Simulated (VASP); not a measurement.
# TmZnS3 (P4/mmm) in VASP: single point with PBE

Aim: the single point of TmZnS3 with PBE.

Everything below comes from runs of VASP 6.6.1. Logs are shortened: lines on timing, memory, paths and dates and some standing lists are left out, and cuts for length are marked.

### Step 1. The cell of the first run

The structure is tetragonal, space group P4/mmm (No. 123). The conventional cell has a = 3.889 Å, b = 3.889 Å, c = 7.347 Å, α = 90.00°, β = 90.00°, γ = 90.00°. Tm (site symmetry 4/mmm) has 6 S at 2.24 to 2.75 Å within 3.0 Å. Zn (site symmetry 4/mmm) has 10 S at 3.10 to 3.67 Å and 4 Zn at 3.89 Å within 4.1 Å. S (site symmetry 4mm) has 1 Tm at 2.24 Å and 1 S at 2.87 Å and 4 Zn at 3.10 Å within 3.2 Å. S (site symmetry 4/mmm) has 4 Tm at 2.75 Å and 8 S at 3.55 Å and 2 Zn at 3.67 Å within 3.7 Å.

The cell was generated, and may not be a known phase.

### Step 2. Single point, PBE

INCAR reads:

```
PREC = Accurate
ENCUT = 690
EDIFF = 1E-6
ISMEAR = 0
SIGMA = 0.1
LREAL = False
LASPH = True
NELM = 300
ALGO = All
ISIF = 2
LWAVE = False
LCHARG = True
GGA = PE
LVHAR = True
NBANDS = 34
GGA_COMPAT = False
LMAXMIX = 6
ISEARCH = 1
KPAR = 4
```

KPOINTS reads:

```
regular mesh
0
Gamma
  4 4 4
```

POSCAR reads:

```
TmZnS3
1.0
    3.8893458700      0.0000000000      0.0000000000
    0.0000000000      3.8893458700      0.0000000000
    0.0000000000      0.0000000000      7.3466874800
Tm Zn S
1 1 3
Direct
    0.0000000000      0.0000000000      0.5000000000
    0.5000000000      0.5000000000      0.0000000000
    0.0000000000      0.0000000000      0.1950091000
    0.0000000000      0.0000000000      0.8049909000
    0.5000000000      0.5000000000      0.5000000000
```

Potentials or basis: VASP PAW PBE potentials, release 64 (Tm, Zn, S).

The run is started by

```
cat potpaw_PBE.64/Tm/POTCAR potpaw_PBE.64/Zn/POTCAR potpaw_PBE.64/S/POTCAR > POTCAR
mpirun -np 4 vasp_std > vasp.out
```

OUTCAR:

```text
PREC = Accurate
   ENCUT = 690
   EDIFF = 1E-6
   ISMEAR = 0
   LREAL = False
   LASPH = True
   NELM = 300
   ISIF = 2
   GGA = PE

 ion  position               nearest neighbor table
   1  0.000  0.000  0.500-   3 2.24   4 2.24   5 2.75   5 2.75   5 2.75   5 2.75
   2  0.500  0.500  0.000-
   3  0.000  0.000  0.195-   1 2.24
   4  0.000  0.000  0.805-   1 2.24
   5  0.500  0.500  0.500-   1 2.75   1 2.75   1 2.75   1 2.75

  LATTYP: Found a simple tetragonal cell.
 ALAT       =     3.8893458700
 C/A-ratio  =     1.8889262425

  Lattice vectors:

 A1 = (   3.8893458700,   0.0000000000,   0.0000000000)
 A2 = (   0.0000000000,   3.8893458700,   0.0000000000)
 A3 = (   0.0000000000,   0.0000000000,   7.3466874800)

Analysis of symmetry for initial positions (statically):
=====================================================================
 Subroutine PRICEL returns:
 Original cell was already a primitive cell.

 Routine SETGRP: Setting up the symmetry group for a
 simple tetragonal supercell.

 Subroutine GETGRP returns: Found 16 space group operations
 (whereof 16 operations were pure point group operations)
 out of a pool of 16 trial point group operations.

The static configuration has the point symmetry D_4h.

Analysis of symmetry for dynamics (positions and initial velocities):
=====================================================================
 Subroutine PRICEL returns:
 Original cell was already a primitive cell.

 Routine SETGRP: Setting up the symmetry group for a
 simple tetragonal supercell.

 Subroutine GETGRP returns: Found 16 space group operations
 (whereof 16 operations were pure point group operations)
 out of a pool of 16 trial point group operations.

The dynamic configuration has the point symmetry D_4h.

 Subroutine INISYM returns: Found 16 space group operations
 (whereof 16 operations are pure point group operations),
 and found     1 'primitive' translations

----------------------------------------------------------------------------------------

                                     Primitive cell

  volume of cell :     111.1334

  direct lattice vectors                    reciprocal lattice vectors
     3.889345870  0.000000000  0.000000000     0.257112644  0.000000000  0.000000000
     0.000000000  3.889345870  0.000000000     0.000000000  0.257112644  0.000000000
     0.000000000  0.000000000  7.346687480     0.000000000  0.000000000  0.136115767

  length of vectors
     3.889345870  3.889345870  7.346687480     0.257112644  0.257112644  0.136115767

  position of ions in fractional coordinates (direct lattice)
     0.000000000  0.000000000  0.500000000
     0.500000000  0.500000000  0.000000000
     0.000000000  0.000000000  0.195009100
     0.000000000  0.000000000  0.804990900
     0.500000000  0.500000000  0.500000000

  ion indices of the primitive-cell ions
   primitive index   ion index
                 1           1
                 2           2
                 3           3
                 4           4
                 5           5

----------------------------------------------------------------------------------------

 KPOINTS: regular mesh

Automatic generation of k-mesh.
 Grid dimensions read from file:
 generate k-points for:    4    4    4

 Generating k-lattice:

  Cartesian coordinates                     Fractional coordinates (reciprocal lattice)
     0.064278161  0.000000000  0.000000000     0.250000000  0.000000000  0.000000000
     0.000000000  0.064278161  0.000000000     0.000000000  0.250000000  0.000000000
     0.000000000  0.000000000  0.034028942     0.000000000  0.000000000  0.250000000

  Length of vectors
     0.064278161  0.064278161  0.034028942

  Shift w.r.t. Gamma in fractional coordinates (k-lattice)
     0.000000000  0.000000000  0.000000000

 Subroutine IBZKPT returns following result:
 ===========================================

 Found     18 irreducible k-points:

 Following reciprocal coordinates:
            Coordinates               Weight
  0.000000  0.000000  0.000000      1.000000
  0.250000  0.000000  0.000000      4.000000
  0.500000  0.000000  0.000000      2.000000
  0.250000  0.250000  0.000000      4.000000
  0.500000  0.250000  0.000000      4.000000
  0.500000  0.500000  0.000000      1.000000
[... 10 lines left out ...]
  0.500000  0.250000  0.500000      4.000000
  0.500000  0.500000  0.500000      1.000000
   k-points           NKPTS =     18   k-points in BZ     NKDIM =     18   number of bands    NBANDS=     34
   number of dos      NEDOS =    301   number of ions     NIONS =      5
   total plane-waves  NPLWV =  82944
   dimension x,y,z NGX =    36 NGY =   36 NGZ =   64
   dimension x,y,z NGXF=    72 NGYF=   72 NGZF=  128
   ions per type =               1   1   3
   NGX,Y,Z   is equivalent  to a cutoff of  15.39, 15.39, 14.48 a.u.
   NGXF,Y,Z  is equivalent  to a cutoff of  30.78, 30.78, 28.96 a.u.
 SYSTEM =  unknown system
   PREC   = accura    normal or accurate (medium, high low for compatibility)
   ISTART =      0    job   : 0-new  1-cont  2-samecut
   ICHARG =      2    charge: 1-file 2-atom 10-const
   ISPIN  =      1    spin polarized calculation?
   LNONCOLLINEAR =      F non collinear calculations
   LSORBIT =      F    spin-orbit coupling
   LASPH  =      T    aspherical Exc in radial PAW
   ENCUT  =  690.0 eV  50.71 Ry    7.12 a.u.   8.33  8.33 15.74*2*pi/ulx,y,z
   NELM   =    300;   NELMIN=  2; NELMDL= -5     # of ELM steps
   EDIFF  = 0.1E-05   stopping-criterion for ELM
   LREAL  =      F    real-space projection
   EDIFFG = 0.1E-04   stopping-criterion for IOM
   NSW    =      0    number of steps for IOM
   IBRION =     -1    ionic relax: 0-MD 1-quasi-New 2-CG
   NFREE  =      0    steps in history (QN), initial steepest desc. (CG)
   ISIF   =      2    stress and relaxation
   ISYM   =      2    0-nonsym 1-usesym 2-fastsym
   POTIM  = 0.5000    time-step for ionic-motion
   TEBEG  =    0.0;   TEEND  =   0.0 temperature during run
   PSTRESS=    0.0 pullay stress
   NELECT =      53.0000    total number of electrons
   NUPDOWN=      -1.0000    fix difference up-down
   EMIN   =  10.00;   EMAX   =-10.00  energy-range for DOS
   EFERMI =   0.00;   METHOD = LEGACY
   ISMEAR =     0;   SIGMA  =   0.10  broadening in eV -4-tet -1-fermi 0-gaus
   EFERMI_NEDOS =   21; number of points for ismear=-14 and -15
   IALGO  =     58    algorithm
   IMIX   =      4    mixing-type and parameters
     AMIX     =   0.40;   BMIX     =  1.00
     AMIX_MAG =   1.60;   BMIX_MAG =  1.00
  volume/ion in A,a.u.               =      22.23       149.99
  Fermi-wavevector in a.u.,A,eV,Ry     =   1.279043  2.417041 22.258472  1.635952
  Thomas-Fermi vector in A             =   2.411551
   LORBIT       =      0    0 simple, 1 ext, 2 COOP (PROOUT), +10 PAW based schemes
   GGA     = PE    functional components
   LHFCALC =     F    Hartree Fock is set to
   AEXX    =    0.0000 exact exchange contribution
   IVDW    =     0    specifies the selected vdW correction
   LEPSILON=     F    determine dielectric tensor
   LRPA    =     F    only Hartree local field effects (RPA)
 non-spin polarized calculation
 Gauss-broadening in eV      SIGMA  =   0.10
  energy-cutoff  :      690.00
  volume of cell :      111.13
 maximum number of plane-waves:      4603
 NGX is ok and might be reduce to    36

 number of electron      52.9999994 magnetization

 Free energy of the ion-electron system (eV)
  ---------------------------------------------------
  ext. energy  EPLUGINS =         0.00000000
  ---------------------------------------------------
  free energy    TOTEN  =       -18.21343448 eV

  energy without entropy =      -18.13103833  energy(sigma->0) =      -18.17223641

 E-fermi :   2.3536     XC(G=0):  -9.7836

 val. band max:        2.3533875931   @ k =   0.5000   0.0000   0.0000
 cond. band min:       2.3655492854   @ k =   0.0000   0.0000   0.5000
 fundamental gap:      0.0121616924
 Fermi energy:         2.3536080730

 k-point     1 :       0.0000    0.0000    0.0000
  band No.  band energies     occupation
      1     -46.7355      2.00000
      2     -20.8787      2.00000
      3     -19.7901      2.00000
      4     -19.7901      2.00000
      5     -10.5113      2.00000
      6      -9.2509      2.00000
[... 26 lines left out ...]
     33       7.6038      0.00000
     34       8.5649      0.00000

 k-point     2 :       0.2500    0.0000    0.0000
  band No.  band energies     occupation
      1     -46.7337      2.00000
      2     -20.8712      2.00000
      3     -19.8830      2.00000
      4     -19.7790      2.00000
      5     -10.2981      2.00000
      6      -9.0062      2.00000
[... 26 lines left out ...]
     33       8.7094      0.00000
     34       9.1851      0.00000

 k-point     3 :       0.5000    0.0000    0.0000
  band No.  band energies     occupation
      1     -46.7319      2.00000
      2     -20.8637      2.00000
      3     -19.9731      2.00000
      4     -19.7678      2.00000
      5     -10.0727      2.00000
      6      -8.7363      2.00000
[... 26 lines left out ...]
     33       8.7760      0.00000
     34       9.0153      0.00000
[... 482 lines left out ...]
 k-point    17 :       0.5000    0.2500    0.5000
  band No.  band energies     occupation
      1     -46.7302      2.00000
      2     -20.8581      2.00000
      3     -19.9445      2.00000
      4     -19.8425      2.00000
      5      -9.2578      2.00000
      6      -9.2267      2.00000
[... 26 lines left out ...]
     33       8.7982      0.00000
     34       9.6277      0.00000

 k-point    18 :       0.5000    0.5000    0.5000
  band No.  band energies     occupation
      1     -46.7284      2.00000
      2     -20.8512      2.00000
      3     -19.9156      2.00000
      4     -19.9156      2.00000
      5      -9.1513      2.00000
      6      -9.1157      2.00000
[... 26 lines left out ...]
     33       7.8021      0.00000
     34       9.8467      0.00000

------------------------ aborting loop because EDIFF is reached ----------------------------------------

  FORCE on cell =-STRESS in cart. coord.  units (eV):
  Direction    XX          YY          ZZ          XY          YZ          ZX
  --------------------------------------------------------------------------------------
  -------------------------------------------------------------------------------------
  Total       -3.9413279     -3.9413279     15.2252013      0.0000000      0.0000000     -0.0000000
  in kB      -56.8209447    -56.8209447    219.4971721      0.0000000      0.0000000     -0.0000000
  external PRESSURE =      35.2850942 kB  Pullay stress =       0.0000000 kB

 VOLUME and BASIS-vectors are now :
 -----------------------------------------------------------------------------
  energy-cutoff  :      690.00
  volume of cell :      111.13
      direct lattice vectors                 reciprocal lattice vectors
     3.889345870  0.000000000  0.000000000     0.257112644  0.000000000  0.000000000
     0.000000000  3.889345870  0.000000000     0.000000000  0.257112644  0.000000000
     0.000000000  0.000000000  7.346687480     0.000000000  0.000000000  0.136115767

 POSITION                                       TOTAL-FORCE (eV/Angst)
 -----------------------------------------------------------------------------------
      0.00000      0.00000      3.67334         0.000000     -0.000000      0.000000
      1.94467      1.94467      0.00000         0.000000     -0.000000      0.000000
      0.00000      0.00000      1.43267        -0.000000     -0.000000     -4.416477
      0.00000      0.00000      5.91402         0.000000      0.000000      4.416477
      1.94467      1.94467      3.67334         0.000000     -0.000000      0.000000
 -----------------------------------------------------------------------------------
    total drift:                                0.000000      0.000000      0.000000

  FREE ENERGIE OF THE ION-ELECTRON SYSTEM (eV)
  ---------------------------------------------------
  free  energy   TOTEN  =       -18.2134344836 eV

  energy  without entropy=      -18.1310478507  energy(sigma->0) =      -18.17224117
```

Run time: 2.3 min. Hardware: 4 MPI ranks of AMD EPYC 9R45 (Zen 5), shared host; peak memory 0.41 GiB.

Results:

- Free energy: -18.2134 eV
- Pressure: 3.5 GPa
- Largest force: 4.416 eV/Å
- Band gap on the k mesh: zero (an odd number of electrons rules out a gap without spin polarisation)

Forces on the atoms (eV/Å):
```
Tm   0.000  0.000  0.000
Zn   0.000  0.000  0.000
S    0.000  0.000 -4.416
S    0.000  0.000  4.416
S    0.000  0.000  0.000
```

Caveat: the k points lie up to 0.40 Å⁻¹ apart, too coarse for converged energies and pressures of a metal; spin-orbit coupling is left out, which moves the levels of the heavy elements; an odd number of electrons without spin polarisation forces a metal; a magnetic or distorted state may lie lower; the run has no spin polarisation; semilocal functionals describe open f shells poorly, which spoils levels, moments and volumes. With open d or f shells a metallic result of PBE can be an artefact of self-interaction; +U or a hybrid may open a gap.
